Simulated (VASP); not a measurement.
# Sc (P6_3/mmc) in VASP: notebook, part 2 of 2

VASP 6.6.1. The steps go on from the part before.

### Step 3. Single point, PBE

This run uses another cell than the first one, of 24.60 Å³/atom.

INCAR reads:

```
SYSTEM = Sc
PREC = Accurate
ENCUT = 500
EDIFF = 1E-6
ISMEAR = -1
SIGMA = 0.05
LREAL = .FALSE.
LASPH = .TRUE.
NELM = 120
ALGO = Normal
ISIF = 2
LWAVE = .FALSE.
LCHARG = .FALSE.
GGA = PE
NBANDS = 18
GGA_COMPAT = .FALSE.
```

KPOINTS reads:

```
Automatic mesh
0
G
  7 7 4
  0 0 0
```

POSCAR reads:

```
Sc
1.0
    3.3207149101      0.0000000000      0.0000000000
   -1.6603574550      2.8758234708      0.0000000000
    0.0000000000      0.0000000000      5.1516058269
Sc
2
Direct
    0.3333333333      0.6666666667      0.2500000000
    0.6666666667      0.3333333333      0.7500000000
```

Potentials or basis: VASP PAW PBE potentials, release 64 (Sc_sv).

The run is started by

```sh
cat potpaw_PBE.64/Sc_sv/POTCAR > POTCAR
mpirun -np 1 vasp_std > vasp.out
```

OUTCAR:

```text
SYSTEM = Sc
   PREC = Accurate
   ENCUT = 500
   EDIFF = 1E-6
   ISMEAR = -1
   LREAL = .FALSE.
   LASPH = .TRUE.
   NELM = 120
   ISIF = 2
   GGA = PE

 ion  position               nearest neighbor table
   1  0.333  0.667  0.250-   2 3.21   2 3.21   2 3.21   2 3.21   2 3.21   2 3.21
   2  0.667  0.333  0.750-   1 3.21   1 3.21   1 3.21   1 3.21   1 3.21   1 3.21

  LATTYP: Found a hexagonal cell.
 ALAT       =     3.3207149101
 C/A-ratio  =     1.5513544422

  Lattice vectors:

 A1 = (   3.3207149101,   0.0000000000,   0.0000000000)
 A2 = (  -1.6603574550,   2.8758234708,   0.0000000000)
 A3 = (   0.0000000000,   0.0000000000,   5.1516058269)

Analysis of symmetry for initial positions (statically):
=====================================================================
 Subroutine PRICEL returns:
 Original cell was already a primitive cell.

 Routine SETGRP: Setting up the symmetry group for a
 hexagonal supercell.

 Subroutine GETGRP returns: Found 24 space group operations
 (whereof 12 operations were pure point group operations)
 out of a pool of 24 trial point group operations.

[... 158 lines left out ...]
  free energy    TOTEN  =       -12.52516438 eV

  energy without entropy =      -12.49777406  energy(sigma->0) =      -12.51146922

 E-fermi :   3.6792     XC(G=0):  -9.8844

 val. band max:        3.6280434235   @ k =   0.1429   0.1429   0.2500
 cond. band min:       3.7133861304   @ k =   0.2857   0.1429   0.2500
 fundamental gap:      0.0853427069
 Fermi energy:         3.6791987580

 k-point     1 :       0.0000    0.0000    0.0000
  band No.  band energies     occupation
      1     -45.7189      2.00000
      2     -45.6463      2.00000
      3     -24.5472      2.00000
      4     -24.2110      2.00000
      5     -24.2110      2.00000
      6     -24.1426      2.00000
[... 481 lines left out ...]
      5     -24.3347      2.00000
      6     -24.3347      2.00000
[... 10 lines left out ...]
     17       7.3886      0.00000
     18       7.3886      0.00000

------------------------ aborting loop because EDIFF is reached ----------------------------------------

  FORCE on cell =-STRESS in cart. coord.  units (eV):
  Direction    XX          YY          ZZ          XY          YZ          ZX
  --------------------------------------------------------------------------------------
  -------------------------------------------------------------------------------------
  Total       -0.0053956     -0.0053956      0.0018548     -0.0000000      0.0000000      0.0000000
  in kB       -0.1757168     -0.1757168      0.0604046     -0.0000000      0.0000000      0.0000000
  external PRESSURE =      -0.0970097 kB  Pullay stress =       0.0000000 kB

 VOLUME and BASIS-vectors are now :
 -----------------------------------------------------------------------------
  energy-cutoff  :      500.00
  volume of cell :       49.20
      direct lattice vectors                 reciprocal lattice vectors
     3.320714910  0.000000000  0.000000000     0.301139973  0.173863245  0.000000000
    -1.660357455  2.875823471  0.000000000     0.000000000  0.347726490  0.000000000
     0.000000000  0.000000000  5.151605827     0.000000000  0.000000000  0.194114230

 POSITION                                       TOTAL-FORCE (eV/Angst)
 -----------------------------------------------------------------------------------
     -0.00000      1.91722      1.28790         0.000000     -0.000000      0.000000
      1.66036      0.95861      3.86370        -0.000000      0.000000      0.000000
 -----------------------------------------------------------------------------------
    total drift:                               -0.000000      0.000000     -0.000000

  FREE ENERGIE OF THE ION-ELECTRON SYSTEM (eV)
  ---------------------------------------------------
  free  energy   TOTEN  =       -12.5251643793 eV

  energy  without entropy=      -12.4977740614  energy(sigma->0) =      -12.51146922
```

OSZICAR:

```text
N       E                     dE             d eps       ncg     rms          rms(c)
DAV:   1     0.356312034590E+03    0.35631E+03   -0.10846E+04   864   0.126E+03
DAV:   2     0.613075841624E+01   -0.35018E+03   -0.34353E+03  1064   0.545E+02
DAV:   3    -0.134728902344E+02   -0.19604E+02   -0.18549E+02  1366   0.155E+02
DAV:   4    -0.138915205557E+02   -0.41863E+00   -0.41723E+00  1304   0.214E+01
DAV:   5    -0.138968635608E+02   -0.53430E-02   -0.53415E-02  1472   0.251E+00    0.761E+00
DAV:   6    -0.126906741036E+02    0.12062E+01   -0.27633E+00  1142   0.184E+01    0.228E+00
DAV:   7    -0.125366953675E+02    0.15398E+00   -0.67794E-01  1168   0.830E+00    0.865E-01
DAV:   8    -0.125263281553E+02    0.10367E-01   -0.25544E-02  1140   0.203E+00    0.221E-01
DAV:   9    -0.125251552986E+02    0.11729E-02   -0.59113E-03  1218   0.839E-01    0.213E-02
DAV:  10    -0.125251677464E+02   -0.12448E-04   -0.11316E-04  1394   0.142E-01    0.598E-03
DAV:  11    -0.125251634811E+02    0.42653E-05   -0.20191E-06   896   0.180E-02    0.135E-03
DAV:  12    -0.125251645907E+02   -0.11096E-05   -0.26625E-07   564   0.107E-02    0.645E-04
DAV:  13    -0.125251643793E+02    0.21139E-06   -0.91693E-08   600   0.552E-03
   1 F= -.12525164E+02 E0= -.12511469E+02  d E =-.273903E-01
```

stdout:

```text
POSCAR found type information on POSCAR Sc
 POSCAR found :  1 types and       2 ions
 scaLAPACK will be used
 LDA part: xc-table for (Slater+PW92), standard interpolation
 POSCAR, INCAR and KPOINTS ok, starting setup
 FFT: planning ... GRIDC
 FFT: planning ... GRID_SOFT
 FFT: planning ... GRID
 WAVECAR not read
 entering main loop
```

Wall time 29 s (1 thread of Intel Xeon 8259CL, shared host); peak memory 0.16 GiB.

Results:

```yaml
Free_energy: -12.5252 eV
Pressure: 0.0 GPa
Band_gap_on_the_k_mesh: zero (bands 11 and 12 overlap by 1.48 eV)
```

### Step 4. Single point, PBE

This run uses another cell than the first one, of 24.60 Å³/atom.

INCAR reads:

```
  PREC = Accurate
  ENCUT = 500
  EDIFF = 1E-6
  ISMEAR = -1
  SIGMA = 0.05
  LREAL = False
  LASPH = True
  NELM = 120
  ALGO = Normal
  ISIF = 2
  LWAVE = False
  LCHARG = False
  GGA = PE
  NBANDS = 18
  GGA_COMPAT = False
```

KPOINTS reads:

```
Automatic mesh
0
Gamma
  7 7 4
```

POSCAR is that of step 3.

The run is started by

```sh
cat potpaw_PBE.64/Sc_sv/POTCAR > POTCAR
mpirun -np 1 vasp_std > vasp.out
```

Run time: 29 s. Hardware: 1 thread of Intel Xeon 8259CL, shared host; peak memory 0.16 GiB.

It converged, with:

```
Free energy            : -12.5252 eV
Pressure               : 0.0 GPa
Band gap on the k mesh : zero (bands 11 and 12 overlap by 1.48 eV)
```

Levels at points of the mesh, in eV from the Fermi level:
| k point | band 6 | band 7 | band 8 | band 9 | band 10 | band 11 | band 12 | band 13 | band 14 | band 15 |
| --- | --- | --- | --- | --- | --- | --- | --- | --- | --- | --- |
| (0.00, 0.00, 0.00) | -27.82 | -27.82 | -27.78 | -5.12 | -1.62 | 0.66 | 1.60 | 1.60 | 1.89 | 2.06 |
| (0.00, 0.00, 0.50) | -27.86 | -27.86 | -27.86 | -3.56 | -3.56 | 1.01 | 1.01 | 1.51 | 1.51 | 1.51 |

### Step 5. Single point, PBE

This run uses another cell than the first one, of 24.97 Å³/atom.

INCAR reads:

```
SYSTEM = Sc
ALGO = Normal
EDIFF = 1E-6
ENCUT = 500
GGA = PE
GGA_COMPAT = .FALSE.
ISIF = 2
ISMEAR = -1
LASPH = .TRUE.
LCHARG = .FALSE.
LREAL = .FALSE.
LWAVE = .FALSE.
NBANDS = 18
NELM = 120
PREC = Accurate
SIGMA = 0.05
```

KPOINTS reads:

```
k-points
0
G
  7 7 4
  0 0 0
```

POSCAR reads:

```
Sc
1.0
    3.3372361517      0.0000000000      0.0000000000
   -1.6686180759      2.8901312858      0.0000000000
    0.0000000000      0.0000000000      5.1772361285
Sc
2
Direct
    0.3333333333      0.6666666667      0.2500000000
    0.6666666667      0.3333333333      0.7500000000
```

Potentials or basis: VASP PAW PBE potentials, release 64 (Sc_sv).

The run is started by

```sh
cat potpaw_PBE.64/Sc_sv/POTCAR > POTCAR
mpirun -np 1 vasp_std > vasp.out
```

OUTCAR:

```text
SYSTEM = Sc
   EDIFF = 1E-6
   ENCUT = 500
   GGA = PE
   ISIF = 2
   ISMEAR = -1
   LASPH = .TRUE.
   LREAL = .FALSE.
   NELM = 120
   PREC = Accurate

 ion  position               nearest neighbor table
   1  0.333  0.667  0.250-   2 3.23   2 3.23   2 3.23   2 3.23   2 3.23   2 3.23
   2  0.667  0.333  0.750-   1 3.23   1 3.23   1 3.23   1 3.23   1 3.23   1 3.23

  LATTYP: Found a hexagonal cell.
 ALAT       =     3.3372361517
 C/A-ratio  =     1.5513544422

  Lattice vectors:

 A1 = (   3.3372361517,   0.0000000000,   0.0000000000)
 A2 = (  -1.6686180759,   2.8901312858,   0.0000000000)
 A3 = (   0.0000000000,   0.0000000000,   5.1772361285)

Analysis of symmetry for initial positions (statically):
=====================================================================
 Subroutine PRICEL returns:
 Original cell was already a primitive cell.

 Routine SETGRP: Setting up the symmetry group for a
 hexagonal supercell.

 Subroutine GETGRP returns: Found 24 space group operations
 (whereof 12 operations were pure point group operations)
 out of a pool of 24 trial point group operations.

The static configuration has the point symmetry D_3d.
 The point group associated with its full space group is D_6h.

Analysis of symmetry for dynamics (positions and initial velocities):
=====================================================================
 Subroutine PRICEL returns:
 Original cell was already a primitive cell.

 Routine SETGRP: Setting up the symmetry group for a
 hexagonal supercell.

 Subroutine GETGRP returns: Found 24 space group operations
 (whereof 12 operations were pure point group operations)
 out of a pool of 24 trial point group operations.

The dynamic configuration has the point symmetry D_3d.
 The point group associated with its full space group is D_6h.

 Subroutine INISYM returns: Found 24 space group operations
 (whereof 12 operations are pure point group operations),
 and found     1 'primitive' translations

----------------------------------------------------------------------------------------

                                     Primitive cell

  volume of cell :      49.9347

  direct lattice vectors                    reciprocal lattice vectors
     3.337236152  0.000000000  0.000000000     0.299649157  0.173002522  0.000000000
    -1.668618076  2.890131286  0.000000000     0.000000000  0.346005043  0.000000000
     0.000000000  0.000000000  5.177236128     0.000000000  0.000000000  0.193153253

  length of vectors
     3.337236152  3.337236152  5.177236128     0.346005043  0.346005043  0.193153253

  position of ions in fractional coordinates (direct lattice)
     0.333333333  0.666666667  0.250000000
     0.666666667  0.333333333  0.750000000

  ion indices of the primitive-cell ions
   primitive index   ion index
                 1           1
                 2           2

----------------------------------------------------------------------------------------

 KPOINTS: k-points

Automatic generation of k-mesh.
 Grid dimensions read from file:
 generate k-points for:    7    7    4

 Generating k-lattice:

  Cartesian coordinates                     Fractional coordinates (reciprocal lattice)
     0.042807022  0.024714646  0.000000000     0.142857143  0.000000000  0.000000000
     0.000000000  0.049429292  0.000000000     0.000000000  0.142857143  0.000000000
     0.000000000  0.000000000  0.048288313     0.000000000  0.000000000  0.250000000

  Length of vectors
     0.049429292  0.049429292  0.048288313

  Shift w.r.t. Gamma in fractional coordinates (k-lattice)
     0.000000000  0.000000000  0.000000000

 Subroutine IBZKPT returns following result:
 ===========================================

 Found     24 irreducible k-points:

 Following reciprocal coordinates:
            Coordinates               Weight
  0.000000  0.000000  0.000000      1.000000
  0.142857  0.000000  0.000000      6.000000
  0.285714  0.000000  0.000000      6.000000
  0.428571  0.000000  0.000000      6.000000
  0.142857  0.142857  0.000000      6.000000
  0.285714  0.142857  0.000000     12.000000
[... 16 lines left out ...]
  0.428571  0.142857  0.500000      6.000000
  0.285714  0.285714  0.500000      6.000000
   k-points           NKPTS =     24   k-points in BZ     NKDIM =     24   number of bands    NBANDS=     18
   number of dos      NEDOS =    301   number of ions     NIONS =      2
   total plane-waves  NPLWV =  23040
   dimension x,y,z NGX =    24 NGY =   24 NGZ =   40
   dimension x,y,z NGXF=    48 NGYF=   48 NGZF=   80
   ions per type =               2
   NGX,Y,Z   is equivalent  to a cutoff of  11.96, 11.96, 12.84 a.u.
   NGXF,Y,Z  is equivalent  to a cutoff of  23.91, 23.91, 25.69 a.u.
 SYSTEM =  Sc
   PREC   = accura    normal or accurate (medium, high low for compatibility)
   ISTART =      0    job   : 0-new  1-cont  2-samecut
   ICHARG =      2    charge: 1-file 2-atom 10-const
   ISPIN  =      1    spin polarized calculation?
   LNONCOLLINEAR =      F non collinear calculations
   LSORBIT =      F    spin-orbit coupling
   LASPH  =      T    aspherical Exc in radial PAW
   ENCUT  =  500.0 eV  36.75 Ry    6.06 a.u.   6.08  6.08  9.44*2*pi/ulx,y,z
   NELM   =    120;   NELMIN=  2; NELMDL= -5     # of ELM steps
   EDIFF  = 0.1E-05   stopping-criterion for ELM
   LREAL  =      F    real-space projection
   EDIFFG = 0.1E-04   stopping-criterion for IOM
   NSW    =      0    number of steps for IOM
   IBRION =     -1    ionic relax: 0-MD 1-quasi-New 2-CG
   NFREE  =      0    steps in history (QN), initial steepest desc. (CG)
   ISIF   =      2    stress and relaxation
   ISYM   =      2    0-nonsym 1-usesym 2-fastsym
   POTIM  = 0.5000    time-step for ionic-motion
   TEBEG  =    0.0;   TEEND  =   0.0 temperature during run
   PSTRESS=    0.0 pullay stress
   NELECT =      22.0000    total number of electrons
   NUPDOWN=      -1.0000    fix difference up-down
   EMIN   =  10.00;   EMAX   =-10.00  energy-range for DOS
   EFERMI =   0.00;   METHOD = LEGACY
   ISMEAR =    -1;   SIGMA  =   0.05  broadening in eV -4-tet -1-fermi 0-gaus
   EFERMI_NEDOS =   21; number of points for ismear=-14 and -15
   IALGO  =     38    algorithm
   IMIX   =      4    mixing-type and parameters
     AMIX     =   0.40;   BMIX     =  1.00
     AMIX_MAG =   1.60;   BMIX_MAG =  1.00
  volume/ion in A,a.u.               =      24.97       168.49
  Fermi-wavevector in a.u.,A,eV,Ry     =   1.245704  2.354039 21.113231  1.551779
  Thomas-Fermi vector in A             =   2.379914
   LORBIT       =      0    0 simple, 1 ext, 2 COOP (PROOUT), +10 PAW based schemes
   GGA     = PE    functional components
   LHFCALC =     F    Hartree Fock is set to
   AEXX    =    0.0000 exact exchange contribution
   IVDW    =     0    specifies the selected vdW correction
   LEPSILON=     F    determine dielectric tensor
   LRPA    =     F    only Hartree local field effects (RPA)
 non-spin polarized calculation
  energy-cutoff  :      500.00
  volume of cell :       49.93
 maximum number of plane-waves:      1290
   NGX = 13   NGY = 13   NGZ = 19

 number of electron      21.9999996 magnetization

 Free energy of the ion-electron system (eV)
  ---------------------------------------------------
  ext. energy  EPLUGINS =         0.00000000
  ---------------------------------------------------
  free energy    TOTEN  =       -12.52360961 eV

  energy without entropy =      -12.49542504  energy(sigma->0) =      -12.50951733

 E-fermi :   3.5928     XC(G=0):  -9.8247

 val. band max:        3.5493531293   @ k =   0.1429   0.1429   0.2500
 cond. band min:       3.6257871828   @ k =   0.2857   0.1429   0.2500
 fundamental gap:      0.0764340535
 Fermi energy:         3.5928442301

 k-point     1 :       0.0000    0.0000    0.0000
  band No.  band energies     occupation
      1     -45.8434      2.00000
      2     -45.7752      2.00000
      3     -24.6591      2.00000
      4     -24.3402      2.00000
      5     -24.3402      2.00000
      6     -24.2749      2.00000
[... 10 lines left out ...]
     17       5.8738      0.00000
     18       5.8738      0.00000
[... 463 lines left out ...]
 k-point    24 :       0.2857    0.2857    0.5000
  band No.  band energies     occupation
      1     -45.7769      2.00000
      2     -45.7769      2.00000
      3     -24.5819      2.00000
      4     -24.5819      2.00000
      5     -24.4574      2.00000
      6     -24.4574      2.00000
[... 10 lines left out ...]
     17       7.2412      0.00000
     18       7.2412      0.00000

------------------------ aborting loop because EDIFF is reached ----------------------------------------

  FORCE on cell =-STRESS in cart. coord.  units (eV):
  Direction    XX          YY          ZZ          XY          YZ          ZX
  --------------------------------------------------------------------------------------
  -------------------------------------------------------------------------------------
  Total       -0.2560830     -0.2560830     -0.2414289      0.0000000      0.0000000      0.0000000
  in kB       -8.2165382     -8.2165382     -7.7463547      0.0000000      0.0000000      0.0000000
  external PRESSURE =      -8.0598104 kB  Pullay stress =       0.0000000 kB

 VOLUME and BASIS-vectors are now :
 -----------------------------------------------------------------------------
  energy-cutoff  :      500.00
  volume of cell :       49.93
      direct lattice vectors                 reciprocal lattice vectors
     3.337236152  0.000000000  0.000000000     0.299649157  0.173002522  0.000000000
    -1.668618076  2.890131286  0.000000000     0.000000000  0.346005043  0.000000000
     0.000000000  0.000000000  5.177236128     0.000000000  0.000000000  0.193153253

 POSITION                                       TOTAL-FORCE (eV/Angst)
 -----------------------------------------------------------------------------------
     -0.00000      1.92675      1.29431        -0.000000      0.000000      0.000000
      1.66862      0.96338      3.88293         0.000000      0.000000      0.000000
 -----------------------------------------------------------------------------------
    total drift:                               -0.000000      0.000000     -0.000000

  FREE ENERGIE OF THE ION-ELECTRON SYSTEM (eV)
  ---------------------------------------------------
  free  energy   TOTEN  =       -12.5236096113 eV

  energy  without entropy=      -12.4954250428  energy(sigma->0) =      -12.50951733
```

Wall time 30 s (1 thread of Intel Xeon 8259CL, shared host); peak memory 0.16 GiB.

Results:

| Quantity | Value |
| --- | --- |
| Free energy | -12.5236 eV |
| Pressure | -0.8 GPa |
| Band gap on the k mesh | zero (bands 11 and 12 overlap by 1.47 eV) |

### Step 6. The runs side by side

```tsv
cell	gap on the mesh (eV)	pressure (GPa)
a = 3.304, b = 3.304, c = 5.126 Å, angles 90.0, 90.0, 120.0°, 2 atoms	none	0.8
a = 3.321, b = 3.321, c = 5.152 Å, angles 90.0, 90.0, 120.0°, 2 atoms	none	0.0
a = 3.337, b = 3.337, c = 5.177 Å, angles 90.0, 90.0, 120.0°, 2 atoms	none	-0.8
```

Alike in all rows: task single point; level PBE; potentials or basis VASP PAW PBE potentials, release 64 (Sc_sv); no spin polarisation; k mesh 7 × 7 × 4; cutoff (eV) 500; smearing fermi-dirac 0.05 eV.

Total energies depend on the potentials used, so only differences within one code and one set of settings carry meaning.

The gap in the log of VASP goes by the Fermi energy; the results here count the filled bands.